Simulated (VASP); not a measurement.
# Ga2AgAs2 in VASP: a series of runs

Runs on Ga2AgAs2. Level: PBE+D3(BJ). Tasks: single point.

All numbers are computed with VASP 6.6.1; they aren't measurements. Logs are shortened: lines on timing, memory, paths and dates and some standing lists are left out, and cuts for length are marked.

### 1 The cell of the first run

The cell holds a slab with vacuum, 5 atoms: a = 4.014 Å, b = 4.014 Å, c = 21.670 Å, α = 90.00°, β = 90.00°, γ = 90.00°.

### 2 Single point, PBE+D3(BJ), collinear spin

Input file INCAR:

```
ALGO = Normal
DIPOL = 0.5 0.5 0.329
EDIFF = 1E-6
ENCUT = 520
GGA = PE
IDIPOL = 3
ISIF = 2
ISMEAR = 0
ISPIN = 2
IVDW = 12
LASPH = T
LCHARG = F
LDIPOL = T
LMAXMIX = 4
LORBIT = 11
LREAL = F
LWAVE = F
MAGMOM = 0 0 0 0 1
NBANDS = 36
NELM = 150
PREC = Accurate
SIGMA = 0.05
```

Input file KPOINTS:

```
k-points
0
Gamma
  7 7 1
```

Input file POSCAR:

```
Ga2AgAs2
1.0
    4.0137031117      0.0000000000      0.0000000000
    0.0000000000      4.0137031117      0.0000000000
    0.0000000000      0.0000000000     21.6700524369
As Ga Ag
2 2 1
Direct
    0.0000000000      0.5000000000      0.1845865400
    0.5000000000      0.0000000000      0.3212717630
    0.5000000000      0.5000000000      0.2500713074
    0.0000000000      0.0000000000      0.3862497546
    0.5000000000      0.1250000000      0.5016163421
```

Potentials or basis: VASP PAW PBE potentials, release 64 (As, Ga_d, Ag).

Run with:

```sh
$ cat potpaw_PBE.64/As/POTCAR potpaw_PBE.64/Ga_d/POTCAR potpaw_PBE.64/Ag/POTCAR > POTCAR
$ mpirun -np 1 vasp_std > vasp.out
```

OUTCAR:

```text
EDIFF = 1E-6
   ENCUT = 520
   GGA = PE
   ISIF = 2
   ISMEAR = 0
   ISPIN = 2
   IVDW = 12
   LASPH = T
   LORBIT = 11
   LREAL = F
   NELM = 150
   PREC = Accurate
 IVDW          = 12

 ion  position               nearest neighbor table
   1  0.000  0.500  0.185-   3 2.46   3 2.46
   2  0.500  0.000  0.321-   4 2.45   4 2.45   3 2.53   3 2.53
   3  0.500  0.500  0.250-   1 2.46   1 2.46   2 2.53   2 2.53
   4  0.000  0.000  0.386-   2 2.45   2 2.45   5 3.24   5 3.24
   5  0.500  0.125  0.502-   4 3.24   4 3.24

  LATTYP: Found a simple tetragonal cell.
 ALAT       =     4.0137031117
 C/A-ratio  =     5.3990172750

  Lattice vectors:

 A1 = (   4.0137031117,   0.0000000000,   0.0000000000)
 A2 = (   0.0000000000,   4.0137031117,   0.0000000000)
 A3 = (   0.0000000000,   0.0000000000,  21.6700524369)

Analysis of symmetry for initial positions (statically):
=====================================================================
 Subroutine PRICEL returns:
 Original cell was already a primitive cell.

 Routine SETGRP: Setting up the symmetry group for a
 simple tetragonal supercell.

 Subroutine GETGRP returns: Found  2 space group operations
 (whereof  2 operations were pure point group operations)
 out of a pool of 16 trial point group operations.

The static configuration has the point symmetry C_1h.

Analysis of symmetry for dynamics (positions and initial velocities):
=====================================================================
 Subroutine PRICEL returns:
 Original cell was already a primitive cell.

 Routine SETGRP: Setting up the symmetry group for a
 simple tetragonal supercell.

 Subroutine GETGRP returns: Found  2 space group operations
 (whereof  2 operations were pure point group operations)
 out of a pool of 16 trial point group operations.

The dynamic configuration has the point symmetry C_1h.

Analysis of structural, dynamic, and magnetic symmetry:
=====================================================================
 Subroutine PRICEL returns:
 Original cell was already a primitive cell.

 Routine SETGRP: Setting up the symmetry group for a
 simple tetragonal supercell.

 Subroutine GETGRP returns: Found  2 space group operations
 (whereof  2 operations were pure point group operations)
 out of a pool of 16 trial point group operations.

The overall configuration has the point symmetry C_1h.

 Subroutine INISYM returns: Found  2 space group operations
 (whereof  2 operations are pure point group operations),
 and found     1 'primitive' translations

----------------------------------------------------------------------------------------

                                     Primitive cell

  volume of cell :     349.1005

  direct lattice vectors                    reciprocal lattice vectors
     4.013703112  0.000000000  0.000000000     0.249146479  0.000000000  0.000000000
     0.000000000  4.013703112  0.000000000     0.000000000  0.249146479  0.000000000
     0.000000000  0.000000000 21.670052437     0.000000000  0.000000000  0.046146635

  length of vectors
     4.013703112  4.013703112 21.670052437     0.249146479  0.249146479  0.046146635

  position of ions in fractional coordinates (direct lattice)
     0.000000000  0.500000000  0.184586540
     0.500000000  0.000000000  0.321271763
     0.500000000  0.500000000  0.250071307
     0.000000000  0.000000000  0.386249755
     0.500000000  0.125000000  0.501616342

  ion indices of the primitive-cell ions
   primitive index   ion index
                 1           1
                 2           2
                 3           3
                 4           4
                 5           5

----------------------------------------------------------------------------------------

 KPOINTS: k-points

Automatic generation of k-mesh.
 Grid dimensions read from file:
 generate k-points for:    7    7    1

 Generating k-lattice:

  Cartesian coordinates                     Fractional coordinates (reciprocal lattice)
     0.035592354  0.000000000  0.000000000     0.142857143  0.000000000  0.000000000
     0.000000000  0.035592354  0.000000000     0.000000000  0.142857143  0.000000000
     0.000000000  0.000000000  0.046146635     0.000000000  0.000000000  1.000000000

  Length of vectors
     0.035592354  0.035592354  0.046146635

  Shift w.r.t. Gamma in fractional coordinates (k-lattice)
     0.000000000  0.000000000  0.000000000

 Subroutine IBZKPT returns following result:
 ===========================================

 Found     16 irreducible k-points:

 Following reciprocal coordinates:
            Coordinates               Weight
  0.000000  0.000000  0.000000      1.000000
  0.142857  0.000000  0.000000      2.000000
  0.000000  0.142857  0.000000      2.000000
  0.285714  0.000000  0.000000      2.000000
  0.000000  0.285714  0.000000      2.000000
  0.428571  0.000000  0.000000      2.000000
[... 8 lines left out ...]
 -0.285714  0.428571  0.000000      4.000000
  0.428571  0.428571  0.000000      4.000000
   k-points           NKPTS =     16   k-points in BZ     NKDIM =     16   number of bands    NBANDS=     36
   number of dos      NEDOS =    301   number of ions     NIONS =      5
   total plane-waves  NPLWV = 145800
   dimension x,y,z NGX =    30 NGY =   30 NGZ =  162
   dimension x,y,z NGXF=    60 NGYF=   60 NGZF=  324
   ions per type =               2   2   1
   NGX,Y,Z   is equivalent  to a cutoff of  12.43, 12.43, 12.43 a.u.
   NGXF,Y,Z  is equivalent  to a cutoff of  24.85, 24.85, 24.86 a.u.
 SYSTEM =  unknown system
   PREC   = accura    normal or accurate (medium, high low for compatibility)
   ISTART =      0    job   : 0-new  1-cont  2-samecut
   ICHARG =      2    charge: 1-file 2-atom 10-const
   ISPIN  =      2    spin polarized calculation?
   LNONCOLLINEAR =      F non collinear calculations
   LSORBIT =      F    spin-orbit coupling
   LASPH  =      T    aspherical Exc in radial PAW
   ENCUT  =  520.0 eV  38.22 Ry    6.18 a.u.   7.46  7.46 40.29*2*pi/ulx,y,z
   NELM   =    150;   NELMIN=  2; NELMDL= -5     # of ELM steps
   EDIFF  = 0.1E-05   stopping-criterion for ELM
   LREAL  =      F    real-space projection
   EDIFFG = 0.1E-04   stopping-criterion for IOM
   NSW    =      0    number of steps for IOM
   IBRION =     -1    ionic relax: 0-MD 1-quasi-New 2-CG
   NFREE  =      0    steps in history (QN), initial steepest desc. (CG)
   ISIF   =      2    stress and relaxation
   ISYM   =      2    0-nonsym 1-usesym 2-fastsym
   POTIM  = 0.5000    time-step for ionic-motion
   TEBEG  =    0.0;   TEEND  =   0.0 temperature during run
   PSTRESS=    0.0 pullay stress
   NELECT =      47.0000    total number of electrons
   NUPDOWN=      -1.0000    fix difference up-down
   EMIN   =  10.00;   EMAX   =-10.00  energy-range for DOS
   EFERMI =   0.00;   METHOD = LEGACY
   ISMEAR =     0;   SIGMA  =   0.05  broadening in eV -4-tet -1-fermi 0-gaus
   EFERMI_NEDOS =   21; number of points for ismear=-14 and -15
   IALGO  =     38    algorithm
   IMIX   =      4    mixing-type and parameters
     AMIX     =   0.40;   BMIX     =  1.00
     AMIX_MAG =   1.60;   BMIX_MAG =  1.00
  volume/ion in A,a.u.               =      69.82       471.17
  Fermi-wavevector in a.u.,A,eV,Ry     =   0.839055  1.585585  9.578691  0.704014
  Thomas-Fermi vector in A             =   1.953211
   LORBIT       =     11    0 simple, 1 ext, 2 COOP (PROOUT), +10 PAW based schemes
   GGA     = PE    functional components
   LHFCALC =     F    Hartree Fock is set to
   AEXX    =    0.0000 exact exchange contribution
   IVDW    =    12    specifies the selected vdW correction
   LEPSILON=     F    determine dielectric tensor
   LRPA    =     F    only Hartree local field effects (RPA)
 spin polarized calculation
 Gauss-broadening in eV      SIGMA  =   0.05
  energy-cutoff  :      520.00
  volume of cell :      349.10
 maximum number of plane-waves:      9449
 NGX is ok and might be reduce to    30

 dipolmoment           0.000000      0.000000      0.000012 electrons x Angstroem

 number of electron      47.0000010 magnetization       0.1400424

 dipolmoment           0.000000      0.000000     -0.127684 electrons x Angstroem

 Free energy of the ion-electron system (eV)
  ---------------------------------------------------
  ext. energy  EPLUGINS =         0.00000000
  ---------------------------------------------------
  free energy    TOTEN  =       -15.47995590 eV

  energy without entropy =      -15.47667548  energy(sigma->0) =      -15.47831569

 E-fermi :  -2.0597     XC(G=0):  -4.1968

 val. band max:       -2.0685666789   @ k =  -0.1429   0.2857   0.0000
 cond. band min:      -2.0565539211   @ k =   0.2857   0.2857   0.0000
 fundamental gap:      0.0120127578
 Fermi energy:        -2.0597499074

 spin component 1

 k-point     1 :       0.0000    0.0000    0.0000
  band No.  band energies     occupation
      1     -16.9324      1.00000
      2     -16.8350      1.00000
      3     -16.8214      1.00000
      4     -16.7725      1.00000
      5     -16.7441      1.00000
      6     -16.3514      1.00000
[... 27 lines left out ...]
     34       4.1634      0.00000
     35       4.7755      0.00000

 k-point     2 :       0.1429    0.0000    0.0000
  band No.  band energies     occupation
      1     -16.9267      1.00000
      2     -16.8347      1.00000
      3     -16.8235      1.00000
      4     -16.7856      1.00000
      5     -16.7360      1.00000
      6     -16.3485      1.00000
[... 27 lines left out ...]
     34       4.3022      0.00000
     35       4.6019      0.00000
[... 492 lines left out ...]
     34       4.7841      0.00000
     35       5.0676      0.00000

 k-point    16 :       0.4286    0.4286    0.0000
  band No.  band energies     occupation
      1     -16.8852      1.00000
      2     -16.8447      1.00000
      3     -16.8379      1.00000
      4     -16.8249      1.00000
      5     -16.7131      1.00000
      6     -16.3663      1.00000
[... 27 lines left out ...]
     34       4.7650      0.00000
     35       5.2857      0.00000
 Fermi energy:        -2.0597499074

 spin component 2

 k-point     1 :       0.0000    0.0000    0.0000
  band No.  band energies     occupation
      1     -16.9318      1.00000
      2     -16.8344      1.00000
      3     -16.8210      1.00000
      4     -16.7711      1.00000
      5     -16.7428      1.00000
      6     -16.3511      1.00000
[... 27 lines left out ...]
     34       4.2116      0.00000
     35       4.7716      0.00000

 k-point     2 :       0.1429    0.0000    0.0000
  band No.  band energies     occupation
      1     -16.9262      1.00000
      2     -16.8341      1.00000
      3     -16.8231      1.00000
      4     -16.7843      1.00000
      5     -16.7347      1.00000
      6     -16.3482      1.00000
[... 27 lines left out ...]
     34       4.3065      0.00000
     35       4.6612      0.00000
[... 492 lines left out ...]
     34       4.7864      0.00000
     35       5.0764      0.00000

 k-point    16 :       0.4286    0.4286    0.0000
  band No.  band energies     occupation
      1     -16.8849      1.00000
      2     -16.8438      1.00000
      3     -16.8373      1.00000
      4     -16.8239      1.00000
      5     -16.7118      1.00000
      6     -16.3657      1.00000
[... 27 lines left out ...]
     34       4.7791      0.00000
     35       5.2928      0.00000
 [bands above 35 left out]

------------------------ aborting loop because EDIFF is reached ----------------------------------------

 vacuum level on the upper side and lower side of the slab       (xc-potential included)        -0.702         0.697

 Edisp (eV)   -1.05282

 E8    (eV) :    -0.4851

  FORCE on cell =-STRESS in cart. coord.  units (eV):
  Direction    XX          YY          ZZ          XY          YZ          ZX
  --------------------------------------------------------------------------------------
  -------------------------------------------------------------------------------------
  Total      -2.92040    -3.31388    -1.63148     0.00000     0.00561     0.00000
  in kB     -13.40303   -15.20888    -7.48758     0.00000     0.02575     0.00000
  external pressure =      -12.03 kB  Pullay stress =        0.00 kB

 VOLUME and BASIS-vectors are now :
 -----------------------------------------------------------------------------
  energy-cutoff  :      520.00
  volume of cell :      349.10
      direct lattice vectors                 reciprocal lattice vectors
     4.013703112  0.000000000  0.000000000     0.249146479  0.000000000  0.000000000
     0.000000000  4.013703112  0.000000000     0.000000000  0.249146479  0.000000000
     0.000000000  0.000000000 21.670052437     0.000000000  0.000000000  0.046146635

 POSITION                                       TOTAL-FORCE (eV/Angst)
 -----------------------------------------------------------------------------------
      0.00000      2.00685      4.00000         0.000000     -0.036482      0.168913
      2.00685      0.00000      6.96198         0.000000     -0.146866     -0.252695
      2.00685      2.00685      5.41906         0.000000      0.057952     -0.080976
      0.00000      0.00000      8.37005         0.000000      0.201153      0.753891
      2.00685      0.50171     10.87005         0.000000     -0.075757     -0.589133
 -----------------------------------------------------------------------------------
    total drift:                                0.000000      0.000252      0.000411

  FREE ENERGIE OF THE ION-ELECTRON SYSTEM (eV)
  ---------------------------------------------------
  free  energy   TOTEN  =       -16.5327748124 eV

  energy  without entropy=      -16.5294943890  energy(sigma->0) =      -16.53113460

 vacuum level on the upper side and lower side of the slab         2.258         3.621

 total charge

# of ion       s       p       d       tot
------------------------------------------
    1        1.289   1.353   0.018   2.660
    2        1.239   1.522   0.031   2.792
    3        0.906   0.741   9.981  11.628
    4        0.996   0.557   9.950  11.504
    5        0.330   0.041   9.291   9.662
--------------------------------------------------
tot          4.760   4.214  29.271  38.245

 magnetization (x)

# of ion       s       p       d       tot
------------------------------------------
    1        0.001   0.044   0.000   0.046
    2        0.000   0.006   0.000   0.007
    3       -0.001  -0.001   0.001  -0.001
    4       -0.000   0.004   0.000   0.004
    5        0.004   0.001   0.000   0.005
--------------------------------------------------
tot          0.004   0.054   0.002   0.060
```

It took 18 min on 1 thread of Intel Xeon 8481C, shared host; peak memory 0.68 GiB.

What came out:

```yaml
Free_energy: -16.5328 eV
Largest_force: 0.780 eV/Å
Net_moment: 0.14 μB per cell
Site_moments: As +0.05, +0.01; Ga -0.00, +0.00; Ag +0.01 μB
Valence_electrons_inside_the_program's_atomic_spheres: As 2.66, 2.79; Ga 11.63, 11.50; Ag 9.66
Dispersion_energy_per_atom: -0.211 eV
```

Forces in eV/Å, atoms in the order of the input:
```
As   0.000 -0.036  0.169
As   0.000 -0.147 -0.253
Ga   0.000  0.058 -0.081
Ga   0.000  0.201  0.754
Ag   0.000 -0.076 -0.589
```

Levels at points of the mesh, in eV from the Fermi level:
Spin up:
```tsv
k point	band 20	band 21	band 22	band 23	band 24	band 25	band 26	band 27
(0.00, 0.00, 0.00)	-1.67	-1.38	-1.01	-0.31	0.88	0.89	2.11	2.57
```
Spin down:
| k point | band 19 | band 20 | band 21 | band 22 | band 23 | band 24 | band 25 | band 26 | band 27 | band 28 |
| --- | --- | --- | --- | --- | --- | --- | --- | --- | --- | --- |
| (0.00, 0.00, 0.00) | -2.77 | -1.66 | -1.37 | -0.99 | -0.28 | 0.91 | 1.00 | 2.12 | 2.60 | 2.97 |

[end of part 1 of 2]
